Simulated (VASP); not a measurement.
# AlP in VASP: notebook, part 2 of 2

VASP 6.6.1. Earlier steps stand in the parts before.

### Step 3. Single point, PBE+D3(BJ) (layers slid over each other)

INCAR reads:

```
SYSTEM = AlP
PREC = Accurate
ENCUT = 400
EDIFF = 1E-6
ISMEAR = 0
SIGMA = 0.05
LREAL = .FALSE.
LASPH = .TRUE.
NELM = 120
ALGO = Normal
ISIF = 2
LWAVE = .FALSE.
LCHARG = .TRUE.
LDIPOL = .TRUE.
IDIPOL = 3
DIPOL = 0.5 0.5 0.367
GGA = PE
IVDW = 12
LELF = .TRUE.
LVHAR = .TRUE.
LVACPOTAV = .TRUE.
NBANDS = 16
GGA_COMPAT = .FALSE.
NELMDL = -8
```

KPOINTS reads:

```
Automatic mesh
0
G
  9 9 1
  0 0 0
```

POSCAR reads:

```
AlP
1.0
    3.9263056458      0.0000000000      0.0000000000
   -1.9631528229      3.4002804323      0.0000000000
    0.0000000000      0.0000000000     17.5175017991
Al P
2 2
Direct
    0.3333333333      0.6666666667      0.2573854966
    0.3333333333      0.8333333333      0.4776652456
    0.6666666667      0.3333333333      0.2568859448
    0.6666666667      0.5000000000      0.4771656938
```

Potentials or basis: VASP PAW PBE potentials, release 64 (Al, P).

Run with:

```sh
> cat potpaw_PBE.64/Al/POTCAR potpaw_PBE.64/P/POTCAR > POTCAR
> mpirun -np 1 vasp_std > vasp.out
```

OUTCAR:

```text
SYSTEM = AlP
   PREC = Accurate
   ENCUT = 400
   EDIFF = 1E-6
   ISMEAR = 0
   LREAL = .FALSE.
   LASPH = .TRUE.
   NELM = 120
   ISIF = 2
   GGA = PE
   IVDW = 12
   NELMDL = -8
 IVDW          = 12

 ion  position               nearest neighbor table
   1  0.333  0.667  0.257-   3 2.27   3 2.27   3 2.27
   2  0.333  0.833  0.478-   4 2.27   4 2.27   4 2.27
   3  0.667  0.333  0.257-   1 2.27   1 2.27   1 2.27
   4  0.667  0.500  0.477-   2 2.27   2 2.27   2 2.27

  LATTYP: Found a hexagonal cell.
 ALAT       =     3.9263056458
 C/A-ratio  =     4.4615736469

  Lattice vectors:

 A1 = (   3.9263056458,   0.0000000000,   0.0000000000)
 A2 = (  -1.9631528229,   3.4002804323,   0.0000000000)
 A3 = (   0.0000000000,   0.0000000000,  17.5175017991)

Analysis of symmetry for initial positions (statically):
=====================================================================
 Subroutine PRICEL returns:
 Original cell was already a primitive cell.

 Routine SETGRP: Setting up the symmetry group for a
 hexagonal supercell.

 Subroutine GETGRP returns: Found  1 space group operations
 (whereof  1 operations were pure point group operations)
 out of a pool of 24 trial point group operations.

The static configuration has the point symmetry C_1 .

Analysis of symmetry for dynamics (positions and initial velocities):
=====================================================================
 Subroutine PRICEL returns:
 Original cell was already a primitive cell.

 Routine SETGRP: Setting up the symmetry group for a
 hexagonal supercell.

 Subroutine GETGRP returns: Found  1 space group operations
 (whereof  1 operations were pure point group operations)
 out of a pool of 24 trial point group operations.

The dynamic configuration has the point symmetry C_1 .

 Subroutine INISYM returns: Found  1 space group operations
 (whereof  1 operations are pure point group operations),
 and found     1 'primitive' translations

----------------------------------------------------------------------------------------

                                     Primitive cell

  volume of cell :     233.8681

  direct lattice vectors                    reciprocal lattice vectors
     3.926305646  0.000000000  0.000000000     0.254692347  0.147046695  0.000000000
    -1.963152823  3.400280432  0.000000000     0.000000000  0.294093390  0.000000000
     0.000000000  0.000000000 17.517501799     0.000000000  0.000000000  0.057085766

  length of vectors
     3.926305646  3.926305646 17.517501799     0.294093390  0.294093390  0.057085766

  position of ions in fractional coordinates (direct lattice)
     0.333333333  0.666666667  0.257385497
     0.333333333  0.833333333  0.477665246
     0.666666667  0.333333333  0.256885945
     0.666666667  0.500000000  0.477165694

  ion indices of the primitive-cell ions
   primitive index   ion index
                 1           1
                 2           2
                 3           3
                 4           4

----------------------------------------------------------------------------------------
[... 29 lines left out ...]
  0.000000  0.111111  0.000000      2.000000
 -0.111111  0.111111  0.000000      2.000000
  0.222222 -0.000000  0.000000      2.000000
  0.000000  0.222222  0.000000      2.000000
[... 16 lines left out ...]
  0.333333  0.111111  0.000000      2.000000
 -0.111111  0.444444  0.000000      2.000000
 [... further k-points ...]
   k-points           NKPTS =     41   k-points in BZ     NKDIM =     41   number of bands    NBANDS=     16
   number of dos      NEDOS =    301   number of ions     NIONS =      4
   total plane-waves  NPLWV =  94080
   dimension x,y,z NGX =    28 NGY =   28 NGZ =  120
   dimension x,y,z NGXF=    56 NGYF=   56 NGZF=  240
   ions per type =               2   2
   NGX,Y,Z   is equivalent  to a cutoff of  11.86, 11.86, 11.39 a.u.
   NGXF,Y,Z  is equivalent  to a cutoff of  23.71, 23.71, 22.78 a.u.
 SYSTEM =  AlP
   PREC   = accura    normal or accurate (medium, high low for compatibility)
   ISTART =      0    job   : 0-new  1-cont  2-samecut
   ICHARG =      2    charge: 1-file 2-atom 10-const
   ISPIN  =      1    spin polarized calculation?
   LNONCOLLINEAR =      F non collinear calculations
   LSORBIT =      F    spin-orbit coupling
   LASPH  =      T    aspherical Exc in radial PAW
   ENCUT  =  400.0 eV  29.40 Ry    5.42 a.u.   6.40  6.40 28.57*2*pi/ulx,y,z
   NELM   =    120;   NELMIN=  2; NELMDL= -8     # of ELM steps
   EDIFF  = 0.1E-05   stopping-criterion for ELM
   LREAL  =      F    real-space projection
   EDIFFG = 0.1E-04   stopping-criterion for IOM
   NSW    =      0    number of steps for IOM
   IBRION =     -1    ionic relax: 0-MD 1-quasi-New 2-CG
   NFREE  =      0    steps in history (QN), initial steepest desc. (CG)
   ISIF   =      2    stress and relaxation
   ISYM   =      2    0-nonsym 1-usesym 2-fastsym
   POTIM  = 0.5000    time-step for ionic-motion
   TEBEG  =    0.0;   TEEND  =   0.0 temperature during run
   PSTRESS=    0.0 pullay stress
   NELECT =      16.0000    total number of electrons
   NUPDOWN=      -1.0000    fix difference up-down
   EMIN   =  10.00;   EMAX   =-10.00  energy-range for DOS
   EFERMI =   0.00;   METHOD = LEGACY
   ISMEAR =     0;   SIGMA  =   0.05  broadening in eV -4-tet -1-fermi 0-gaus
   EFERMI_NEDOS =   21; number of points for ismear=-14 and -15
   IALGO  =     38    algorithm
   IMIX   =      4    mixing-type and parameters
     AMIX     =   0.40;   BMIX     =  1.00
     AMIX_MAG =   1.60;   BMIX_MAG =  1.00
  volume/ion in A,a.u.               =      58.47       394.55
  Fermi-wavevector in a.u.,A,eV,Ry     =   0.669563  1.265290  6.099682  0.448314
  Thomas-Fermi vector in A             =   1.744815
   LORBIT       =      0    0 simple, 1 ext, 2 COOP (PROOUT), +10 PAW based schemes
   GGA     = PE    functional components
   LHFCALC =     F    Hartree Fock is set to
   AEXX    =    0.0000 exact exchange contribution
   IVDW    =    12    specifies the selected vdW correction
   LEPSILON=     F    determine dielectric tensor
   LRPA    =     F    only Hartree local field effects (RPA)
 non-spin polarized calculation
 Gauss-broadening in eV      SIGMA  =   0.05
  energy-cutoff  :      400.00
  volume of cell :      233.87
 maximum number of plane-waves:      4281
 NGX is ok and might be reduce to    28
   NGX = 13   NGY = 13   NGZ = 57

 number of electron      16.0000001 magnetization

 dipolmoment           0.000000      0.000000     -0.003307 electrons x Angstroem

 Free energy of the ion-electron system (eV)
  ---------------------------------------------------
  ext. energy  EPLUGINS =         0.00000000
  ---------------------------------------------------
  free energy    TOTEN  =       -18.55914248 eV

  energy without entropy =      -18.55914248  energy(sigma->0) =      -18.55914248

 E-fermi :  -1.2435     XC(G=0):  -4.1483

 val. band max:       -1.4750229079   @ k =   0.3333   0.3333   0.0000
 cond. band min:      -0.0667901000   @ k =   0.4444   0.1111   0.0000
 fundamental gap:      1.4082328079
 Fermi energy:        -1.2435392925

 k-point     1 :       0.0000    0.0000    0.0000
  band No.  band energies     occupation
      1     -12.6310      2.00000
      2     -12.4187      2.00000
      3      -4.4913      2.00000
      4      -3.1232      2.00000
      5      -2.8933      2.00000
      6      -2.8693      2.00000
[... 433 lines left out ...]
      3      -6.8564      2.00000
      4      -6.6110      2.00000
      5      -4.2773      2.00000
      6      -4.1154      2.00000
[... 8 lines left out ...]
     15       5.0744      0.00000
     16       5.2842      0.00000

 [... further k-points ...]

------------------------ aborting loop because EDIFF is reached ----------------------------------------

 Edisp (eV)   -0.70484

 E8    (eV) :    -0.3009

  FORCE on cell =-STRESS in cart. coord.  units (eV):
  Direction    XX          YY          ZZ          XY          YZ          ZX
  --------------------------------------------------------------------------------------
  -------------------------------------------------------------------------------------
  Total      -0.35117    -0.28108     0.53450    -0.05781     0.51404    -0.29786
  in kB      -2.40581    -1.92562     3.66174    -0.39606     3.52158    -2.04058
  external pressure =       -0.22 kB  Pullay stress =        0.00 kB

 VOLUME and BASIS-vectors are now :
 -----------------------------------------------------------------------------
  energy-cutoff  :      400.00
  volume of cell :      233.87
      direct lattice vectors                 reciprocal lattice vectors
     3.926305646  0.000000000  0.000000000     0.254692347  0.147046695  0.000000000
    -1.963152823  3.400280432  0.000000000     0.000000000  0.294093390  0.000000000
     0.000000000  0.000000000 17.517501799     0.000000000  0.000000000  0.057085766

 POSITION                                       TOTAL-FORCE (eV/Angst)
 -----------------------------------------------------------------------------------
     -0.00000      2.26685      4.50875         0.003946      0.031091     -0.027445
     -0.32719      2.83357      8.36750         0.029111     -0.012561      0.027497
      1.96315      1.13343      4.50000         0.073334     -0.164186     -0.116237
      1.63596      1.70014      8.35875        -0.106391      0.145656      0.116185
 -----------------------------------------------------------------------------------
    total drift:                               -0.000079      0.000016     -0.000115

  FREE ENERGIE OF THE ION-ELECTRON SYSTEM (eV)
  ---------------------------------------------------
  free  energy   TOTEN  =       -19.2639809257 eV

  energy  without entropy=      -19.2639809257  energy(sigma->0) =      -19.26398093

 vacuum level on the upper side and lower side of the slab         3.504         3.549
```

It took 2.2 min on 1 thread of Intel Xeon Platinum 8124M at 3.00GHz (Skylake/Cascade Lake), shared host; peak memory 0.34 GiB.

Results:

| Property | Result |
| --- | --- |
| Free energy | -19.2640 eV |
| Largest force | 0.215 eV/Å |
| Band gap on the k mesh | 1.41 eV (least direct gap 1.46 eV) |
| Dispersion energy per atom | -0.176 eV |

Forces in eV/Å, atoms in the order of the input:
```
Al   0.004  0.031 -0.027
Al   0.029 -0.013  0.027
P    0.073 -0.164 -0.116
P   -0.106  0.146  0.116
```

Levels at points of the mesh, in eV from the valence-band top:
```csv
k point,band 6,band 7,band 8,band 9,band 10,band 11
"(0.00, 0.00, 0.00)",-1.39,-1.34,-1.32,1.65,2.39,4.02
```

Caveat: the cell differs from its parent crystal (layers slid over each other).
